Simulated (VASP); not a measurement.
# ZnClF in VASP: a series of runs

Aim: see how the results for ZnClF move with the level of theory and the settings. Levels: PBE, r2SCAN. Tasks: single point.

Program: VASP 6.6.1. These are calculated values, not measurements. Logs are shortened: lines on timing, memory, paths and dates and some standing lists are left out, and cuts for length are marked.

### Step 1. The cell of the first run

The cell holds a slab with vacuum, 3 atoms: a = 3.402 Å, b = 3.402 Å, c = 28.349 Å, α = 90.00°, β = 90.00°, γ = 120.00°.

### Step 2. Single point, PBE

INCAR reads:

```
SYSTEM = ZnClF
  PREC = Accurate
  ENCUT = 520
  EDIFF = 1E-6
  ISMEAR = -1
  SIGMA = 0.02
  LREAL = .FALSE.
  LASPH = .TRUE.
  NELM = 80
  ALGO = Normal
  ISIF = 2
  LWAVE = .FALSE.
  LCHARG = .TRUE.
  LDIPOL = .TRUE.
  IDIPOL = 3
  DIPOL = 0.5 0.5 0.317
  GGA = PE
  LELF = .TRUE.
  LVHAR = .TRUE.
  LVACPOTAV = .TRUE.
  NBANDS = 20
```

KPOINTS reads:

```
Automatic mesh
0
G
  12 12 1
  0 0 0
```

POSCAR reads:

```
ZnClF
1.0
    3.4023583732      0.0000000000      0.0000000000
   -1.7011791866      2.9465287840      0.0000000000
    0.0000000000      0.0000000000     28.3494234352
Zn F Cl
1 1 1
Direct
    0.0000000000      0.0000000000      0.3234018744
    0.3333333333      0.6666666667      0.3556394142
    0.6666666667      0.3333333333      0.2733590331
```

Potentials or basis: VASP PAW PBE potentials, release 64 (Zn, F, Cl).

Command:

```bash
$ cat potpaw_PBE.64/Zn/POTCAR potpaw_PBE.64/F/POTCAR potpaw_PBE.64/Cl/POTCAR > POTCAR
$ mpirun -np 1 vasp_std > vasp.out
```

OUTCAR:

```text
SYSTEM = ZnClF
   PREC = Accurate
   ENCUT = 520
   EDIFF = 1E-6
   ISMEAR = -1
   LREAL = .FALSE.
   LASPH = .TRUE.
   NELM = 80
   ISIF = 2
   GGA = PE

 ion  position               nearest neighbor table
   1  0.000  0.000  0.323-   2 2.17   2 2.17   2 2.17   3 2.42   3 2.42   3 2.42
   2  0.333  0.667  0.356-   1 2.17   1 2.17   1 2.17
   3  0.667  0.333  0.273-   1 2.42   1 2.42   1 2.42

  LATTYP: Found a hexagonal cell.
 ALAT       =     3.4023583732
 C/A-ratio  =     8.3322861162

  Lattice vectors:

 A1 = (   3.4023583732,   0.0000000000,   0.0000000000)
 A2 = (  -1.7011791866,   2.9465287840,   0.0000000000)
 A3 = (   0.0000000000,   0.0000000000,  28.3494234352)

Analysis of symmetry for initial positions (statically):
=====================================================================
 Subroutine PRICEL returns:
 Original cell was already a primitive cell.

 Routine SETGRP: Setting up the symmetry group for a
 hexagonal supercell.

 Subroutine GETGRP returns: Found  6 space group operations
 (whereof  6 operations were pure point group operations)
 out of a pool of 24 trial point group operations.

The static configuration has the point symmetry C_3v.

Analysis of symmetry for dynamics (positions and initial velocities):
=====================================================================
 Subroutine PRICEL returns:
 Original cell was already a primitive cell.

 Routine SETGRP: Setting up the symmetry group for a
 hexagonal supercell.

 Subroutine GETGRP returns: Found  6 space group operations
 (whereof  6 operations were pure point group operations)
 out of a pool of 24 trial point group operations.

The dynamic configuration has the point symmetry C_3v.

 Subroutine INISYM returns: Found  6 space group operations
 (whereof  6 operations are pure point group operations),
 and found     1 'primitive' translations

----------------------------------------------------------------------------------------

                                     Primitive cell

  volume of cell :     284.2071

  direct lattice vectors                    reciprocal lattice vectors
     3.402358373  0.000000000  0.000000000     0.293913777  0.169691198  0.000000000
    -1.701179187  2.946528784  0.000000000     0.000000000  0.339382396  0.000000000
     0.000000000  0.000000000 28.349423435     0.000000000  0.000000000  0.035274086

  length of vectors
     3.402358373  3.402358373 28.349423435     0.339382396  0.339382396  0.035274086

  position of ions in fractional coordinates (direct lattice)
     0.000000000  0.000000000  0.323401874
[... 79 lines left out ...]
   NFREE  =      0    steps in history (QN), initial steepest desc. (CG)
   ISIF   =      2    stress and relaxation
   ISYM   =      2    0-nonsym 1-usesym 2-fastsym
   POTIM  = 0.5000    time-step for ionic-motion
   TEBEG  =    0.0;   TEEND  =   0.0 temperature during run
   PSTRESS=    0.0 pullay stress
   NELECT =      26.0000    total number of electrons
   NUPDOWN=      -1.0000    fix difference up-down
   EMIN   =  10.00;   EMAX   =-10.00  energy-range for DOS
   EFERMI =   0.00;   METHOD = LEGACY
   ISMEAR =    -1;   SIGMA  =   0.02  broadening in eV -4-tet -1-fermi 0-gaus
   EFERMI_NEDOS =   21; number of points for ismear=-14 and -15
   IALGO  =     38    algorithm
   IMIX   =      4    mixing-type and parameters
     AMIX     =   0.40;   BMIX     =  1.00
     AMIX_MAG =   1.60;   BMIX_MAG =  1.00
  volume/ion in A,a.u.               =      94.74       639.31
  Fermi-wavevector in a.u.,A,eV,Ry     =   0.737657  1.393969  7.403439  0.544137
  Thomas-Fermi vector in A             =   1.831391
   LORBIT       =      0    0 simple, 1 ext, 2 COOP (PROOUT), +10 PAW based schemes
   GGA     = PE    functional components
   LHFCALC =     F    Hartree Fock is set to
   AEXX    =    0.0000 exact exchange contribution
   IVDW    =     0    specifies the selected vdW correction
   LEPSILON=     F    determine dielectric tensor
   LRPA    =     F    only Hartree local field effects (RPA)
 non-spin polarized calculation
  energy-cutoff  :      520.00
  volume of cell :      284.21
 maximum number of plane-waves:      7681
 NGX is ok and might be reduce to    28
   NGX = 13   NGY = 13   NGZ =105

 dipolmoment           0.000000      0.000000      0.000002 electrons x Angstroem

 number of electron      26.0000008 magnetization

 dipolmoment           0.000000      0.000000     -0.002050 electrons x Angstroem

 Free energy of the ion-electron system (eV)
  ---------------------------------------------------
  ext. energy  EPLUGINS =         0.00000000
  ---------------------------------------------------
  free energy    TOTEN  =        -9.52704198 eV

  energy without entropy =       -9.52704198  energy(sigma->0) =       -9.52704198

 E-fermi :  -5.7598     XC(G=0):  -2.0047

 val. band max:       -6.2195858449   @ k =   0.0000   0.0000   0.0000
 cond. band min:      -2.7242500141   @ k =   0.0000   0.0000   0.0000
 fundamental gap:      3.4953358308
 Fermi energy:        -5.7598377055

 k-point     1 :       0.0000    0.0000    0.0000
  band No.  band energies     occupation
      1     -27.7399      2.00000
      2     -20.3740      2.00000
      3     -11.5035      2.00000
      4     -11.5035      2.00000
      5     -11.3722      2.00000
      6     -10.7239      2.00000
[... 426 lines left out ...]
     19       5.5246      0.00000
     20       6.0523      0.00000

------------------------ aborting loop because EDIFF is reached ----------------------------------------

  FORCE on cell =-STRESS in cart. coord.  units (eV):
  Direction    XX          YY          ZZ          XY          YZ          ZX
  --------------------------------------------------------------------------------------
  -------------------------------------------------------------------------------------
  Total        0.0578724      0.0578724      0.0020527     -0.0000000      0.0000000      0.0000000
  in kB        0.3262477      0.3262477      0.0115721     -0.0000000      0.0000000      0.0000000
  external PRESSURE =       0.2213558 kB  Pullay stress =       0.0000000 kB

 VOLUME and BASIS-vectors are now :
 -----------------------------------------------------------------------------
  energy-cutoff  :      520.00
  volume of cell :      284.21
      direct lattice vectors                 reciprocal lattice vectors
     3.402358373  0.000000000  0.000000000     0.293913777  0.169691198  0.000000000
    -1.701179187  2.946528784  0.000000000     0.000000000  0.339382396  0.000000000
     0.000000000  0.000000000 28.349423435     0.000000000  0.000000000  0.035274086

 POSITION                                       TOTAL-FORCE (eV/Angst)
 -----------------------------------------------------------------------------------
      0.00000      0.00000      9.16826         0.000000      0.000000     -0.005682
     -0.00000      1.96435     10.08217        -0.000000     -0.000000      0.027980
      1.70118      0.98218      7.74957         0.000000     -0.000000     -0.022298
 -----------------------------------------------------------------------------------
    total drift:                               -0.000000      0.000001     -0.000532

  FREE ENERGIE OF THE ION-ELECTRON SYSTEM (eV)
  ---------------------------------------------------
  free  energy   TOTEN  =        -9.5270419752 eV

  energy  without entropy=       -9.5270419752  energy(sigma->0) =       -9.52704198

 vacuum level on the upper side and lower side of the slab         1.320         1.357
```

OSZICAR:

```text
N       E                     dE             d eps       ncg     rms          rms(c)
DAV:   1     0.217882862624E+03    0.21788E+03   -0.98219E+03   760   0.991E+02
DAV:   2     0.204048114976E+02   -0.19748E+03   -0.18852E+03  1080   0.230E+02
DAV:   3    -0.996102724058E+01   -0.30366E+02   -0.30266E+02   908   0.104E+02
[... 13 lines left out ...]
DAV:  17    -0.952702372734E+01   -0.19799E-04   -0.27682E-06   860   0.192E-02    0.198E-03
DAV:  18    -0.952703726125E+01   -0.13534E-04   -0.23220E-06   768   0.719E-03    0.157E-03
DAV:  19    -0.952704009006E+01   -0.28288E-05   -0.55769E-07   784   0.154E-02    0.119E-03
DAV:  20    -0.952704147888E+01   -0.13888E-05   -0.19367E-07   816   0.716E-03    0.985E-04
DAV:  21    -0.952704197515E+01   -0.49627E-06   -0.96183E-08   832   0.256E-03
   1 F= -.95270420E+01 E0= -.95270420E+01  d E =-.194512E-11
```

Wall time 3.6 min (1 thread of Intel Xeon Platinum 8259CL at 2.50GHz (Skylake/Cascade Lake), shared host); peak memory 0.44 GiB.

What came out:

- Free energy: -9.5270 eV
- Largest force: 0.028 eV/Å
- Band gap on the k mesh: 3.50 eV, direct

Forces on the atoms (eV/Å):
```
Zn   0.000  0.000 -0.006
F    0.000  0.000  0.028
Cl   0.000  0.000 -0.022
```

### Step 3. Single point, r2SCAN

This run uses another cell than the first one, of 91.99 Å³/atom, 0.971 times its volume.

POSCAR reads:

```
ZnClF
1.0
    3.3527207072      0.0000000000      0.0000000000
   -1.6763603536      2.9035413042      0.0000000000
    0.0000000000      0.0000000000     28.3494234352
Zn F Cl
1 1 1
Direct
    0.0000000000      0.0000000000      0.3235355701
    0.3333333333      0.6666666667      0.3551859810
    0.6666666667      0.3333333333      0.2736787706
```

INCAR.step1 reads:

```
ALGO     = Normal         # electronic algorithm
DIPOL    = 0.5 0.5 0.317
EDIFF    = 1E-4           # SCF threshold, eV
ENCUT    = 520            # plane-wave cutoff, eV
GGA      = PE             # functional
IDIPOL   = 3            
ISMEAR   = -1             # smearing method
LASPH    = T              # aspherical terms in the spheres
LCHARG   = F              # write CHGCAR
LDIPOL   = T            
LREAL    = F              # projectors in reciprocal space
LWAVE    = T              # write WAVECAR
NBANDS   = 20             # bands
NELM     = 100            # most SCF steps
PREC     = Accurate       # precision mode
SIGMA    = 0.02           # smearing width, eV
```

INCAR.step2 reads:

```
ALGO     = Normal         # electronic algorithm
DIPOL    = 0.5 0.5 0.317
EDIFF    = 1E-6           # SCF threshold, eV
ENCUT    = 520            # plane-wave cutoff, eV
IDIPOL   = 3            
ISIF     = 2              # what is computed and relaxed
ISMEAR   = -1             # smearing method
ISTART   = 1            
LASPH    = T              # aspherical terms in the spheres
LCHARG   = T              # write CHGCAR
LDIPOL   = T            
LELF     = T              # ELF
LMIXTAU  = T            
LREAL    = F              # projectors in reciprocal space
LVACPOTAV= T            
LVHAR    = T            
LWAVE    = F              # write WAVECAR
METAGGA  = R2SCAN         # meta-GGA
NBANDS   = 20             # bands
NELM     = 100            # most SCF steps
PREC     = Accurate       # precision mode
SIGMA    = 0.02           # smearing width, eV
```

KPOINTS reads:

```
k-points
0
Gamma
  12 12 1
```

Potentials or basis: VASP PAW PBE potentials, release 64 (Zn, F, Cl).

Command:

```bash
$ cat potpaw_PBE.64/Zn/POTCAR potpaw_PBE.64/F/POTCAR potpaw_PBE.64/Cl/POTCAR > POTCAR
$ cp INCAR.step1 INCAR
$ mpirun -np 1 vasp_std > vasp.out
$ cp INCAR.step2 INCAR
$ mpirun -np 1 vasp_std > vasp.out
```

Run time: 13 min. Hardware: 1 thread of Intel Xeon Platinum 8259CL at 2.50GHz (Skylake/Cascade Lake), shared host; peak memory 0.5 GiB.

The run converged. Its results:

```
Free energy                            : -23.4857 eV
Largest force                          : 0.034 eV/Å
Band gap on the k mesh                 : 4.12 eV, direct
Ionisation potential of the upper face : 7.59 eV
```

Forces in eV/Å, atoms in the order of the input:
```
Zn   0.000  0.000 -0.004
F    0.000  0.000  0.034
Cl   0.000  0.000 -0.030
```

Levels at points of the mesh, in eV from the valence-band top:
| k point | band 11 | band 12 | band 13 | band 14 | band 15 | band 16 |
| --- | --- | --- | --- | --- | --- | --- |
| (0.00, 0.00, 0.00) | -2.03 | 0.00 | 0.00 | 4.12 | 7.46 | 7.72 |
| (0.50, 0.00, 0.00) | -2.62 | -1.05 | -0.51 | 5.92 | 8.50 | 9.91 |

Caveat: the PAW data sets were made with another functional, which shifts forces and pressure a little.

### Step 4. Single point, r2SCAN

This run uses another cell than the first one, of 91.99 Å³/atom, 0.971 times its volume.

POSCAR is that of step 3.

INCAR.step1 reads:

```
PREC = Accurate
ENCUT = 520
ISMEAR = 0
SIGMA = 0.01
LREAL = False
LASPH = True
NELM = 100
LDIPOL = True
IDIPOL = 3
DIPOL = 0.5 0.5 0.317
NBANDS = 20
GGA = PE
ALGO = Normal
EDIFF = 1E-4
LWAVE = True
LCHARG = False
```

INCAR.step2 reads:

```
PREC = Accurate
ENCUT = 520
EDIFF = 1E-6
ISMEAR = 0
SIGMA = 0.01
LREAL = False
LASPH = True
NELM = 100
ALGO = Normal
ISIF = 2
LWAVE = False
LCHARG = True
LDIPOL = True
IDIPOL = 3
DIPOL = 0.5 0.5 0.317
METAGGA = R2SCAN
LMIXTAU = True
LELF = True
LVHAR = True
LVACPOTAV = True
NBANDS = 20
ISTART = 1
```

KPOINTS reads:

```
Automatic mesh
0
Gamma
  12 12 1
```

Potentials or basis: VASP PAW PBE potentials, release 64 (Zn, F, Cl).

Command:

```bash
$ cat potpaw_PBE.64/Zn/POTCAR potpaw_PBE.64/F/POTCAR potpaw_PBE.64/Cl/POTCAR > POTCAR
$ cp INCAR.step1 INCAR
$ mpirun -np 1 vasp_std > vasp.out
$ cp INCAR.step2 INCAR
$ mpirun -np 1 vasp_std > vasp.out
```

OUTCAR:

```text
PREC = Accurate
   ENCUT = 520
   EDIFF = 1E-6
   ISMEAR = 0
   LREAL = False
   LASPH = True
   NELM = 100
   ISIF = 2
   METAGGA = R2SCAN
   ISTART = 1

 ion  position               nearest neighbor table
   1  0.000  0.000  0.324-   2 2.13   2 2.13   2 2.13   3 2.40   3 2.40   3 2.40
   2  0.333  0.667  0.355-   1 2.13   1 2.13   1 2.13
   3  0.667  0.333  0.274-   1 2.40   1 2.40   1 2.40

  LATTYP: Found a hexagonal cell.
 ALAT       =     3.3527207072
 C/A-ratio  =     8.4556471925

[... 628 lines left out ...]
  Direction    XX          YY          ZZ          XY          YZ          ZX
  --------------------------------------------------------------------------------------
  -------------------------------------------------------------------------------------
  Total        0.0912412      0.0912412     -0.0012071      0.0000000      0.0000000      0.0000000
  in kB        0.5297023      0.5297023     -0.0070078      0.0000000      0.0000000      0.0000000
  external PRESSURE =       0.3507989 kB  Pullay stress =       0.0000000 kB

 VOLUME and BASIS-vectors are now :
 -----------------------------------------------------------------------------
  energy-cutoff  :      520.00
  volume of cell :      275.97
      direct lattice vectors                 reciprocal lattice vectors
     3.352720707  0.000000000  0.000000000     0.298265226  0.172203509  0.000000000
    -1.676360354  2.903541304  0.000000000     0.000000000  0.344407017  0.000000000
     0.000000000  0.000000000 28.349423435     0.000000000  0.000000000  0.035274086

 POSITION                                       TOTAL-FORCE (eV/Angst)
 -----------------------------------------------------------------------------------
      0.00000      0.00000      9.17205        -0.000000      0.000000     -0.004082
     -0.00000      1.93569     10.06932         0.000000     -0.000000      0.034348
      1.67636      0.96785      7.75864         0.000000     -0.000000     -0.030266
 -----------------------------------------------------------------------------------
    total drift:                               -0.000000     -0.000000      0.007201

  FREE ENERGIE OF THE ION-ELECTRON SYSTEM (eV)
  ---------------------------------------------------
  free  energy   TOTEN  =       -23.4856946321 eV

  energy  without entropy=      -23.4856946321  energy(sigma->0) =      -23.48569463

 vacuum level on the upper side and lower side of the slab         1.229         1.496
```

OSZICAR.step1:

```text
N       E                     dE             d eps       ncg     rms          rms(c)
DAV:   1     0.219300233694E+03    0.21930E+03   -0.98328E+03   760   0.993E+02
DAV:   2     0.223022517978E+02   -0.19700E+03   -0.18669E+03  1036   0.233E+02
DAV:   3    -0.982081075428E+01   -0.32123E+02   -0.31664E+02   908   0.106E+02
DAV:   4    -0.105811704575E+02   -0.76036E+00   -0.75988E+00   996   0.195E+01
DAV:   5    -0.105899594077E+02   -0.87890E-02   -0.87885E-02   984   0.203E+00    0.880E+00
DAV:   6    -0.949040578034E+01    0.10996E+01   -0.29862E+00  1080   0.443E+01    0.573E+00
DAV:   7    -0.951947030344E+01   -0.29065E-01   -0.10851E+00   832   0.736E+00    0.361E+00
DAV:   8    -0.952888597085E+01   -0.94157E-02   -0.37659E-01   992   0.105E+01    0.117E+00
DAV:   9    -0.950338342911E+01    0.25503E-01   -0.16897E-01  1024   0.111E+01    0.347E-01
DAV:  10    -0.950554774726E+01   -0.21643E-02   -0.24563E-02   840   0.128E+00    0.306E-01
DAV:  11    -0.950461304135E+01    0.93471E-03   -0.58747E-03  1016   0.113E+00    0.635E-02
DAV:  12    -0.950476018473E+01   -0.14714E-03   -0.10979E-03   960   0.243E-01    0.276E-02
DAV:  13    -0.950485516903E+01   -0.94984E-04   -0.94394E-05   784   0.313E-01
   1 F= -.95048552E+01 E0= -.95048552E+01  d E =-.884795E-57
```

Wall time 11 min (1 thread of Intel Xeon Platinum 8259CL at 2.50GHz (Skylake/Cascade Lake), shared host); peak memory 0.51 GiB.

What came out:

* Free energy: -23.4857 eV
* Largest force: 0.034 eV/Å
* Band gap on the k mesh: 4.12 eV, direct
* Ionisation potential of the upper face: 7.59 eV

Forces in eV/Å, atoms in the order of the input:
```
Zn   0.000  0.000 -0.004
F    0.000  0.000  0.034
Cl   0.000  0.000 -0.030
```

Levels at points of the mesh, in eV from the valence-band top:
```csv
k point,band 9,band 10,band 11,band 12,band 13,band 14,band 15,band 16,band 17,band 18
"(0.00, 0.00, 0.00)",-2.47,-2.47,-2.03,0.00,0.00,4.12,7.46,7.72,8.05,8.07
"(0.50, 0.00, 0.00)",-3.89,-3.27,-2.62,-1.05,-0.51,5.92,8.50,9.91,10.85,11.88
```

Caveat: the PAW data sets were made with another functional, which shifts forces and pressure a little.

### Step 5. Overview

| level | cell | smearing | gap on the mesh (eV) | largest force (eV/Å) |
| --- | --- | --- | --- | --- |
| PBE | a = 3.402, b = 3.402, c = 28.349 Å, angles 90.0, 90.0, 120.0°, 3 atoms | fermi-dirac 0.02 eV | 3.50 | 0.03 |
| r2SCAN | a = 3.353, b = 3.353, c = 28.349 Å, angles 90.0, 90.0, 120.0°, 3 atoms | fermi-dirac 0.02 eV | 4.12 | 0.03 |
| r2SCAN | a = 3.353, b = 3.353, c = 28.349 Å, angles 90.0, 90.0, 120.0°, 3 atoms | gaussian 0.01 eV | 4.12 | 0.03 |

Alike in all rows: task single point; potentials or basis VASP PAW PBE potentials, release 64 (Zn, F, Cl); no spin polarisation; k mesh 12 × 12 × 1; cutoff (eV) 520.

Caveats: the PAW data sets were made with another functional, which shifts forces and pressure a little (some runs).

Absolute energies hang on the potentials; compare differences alone.
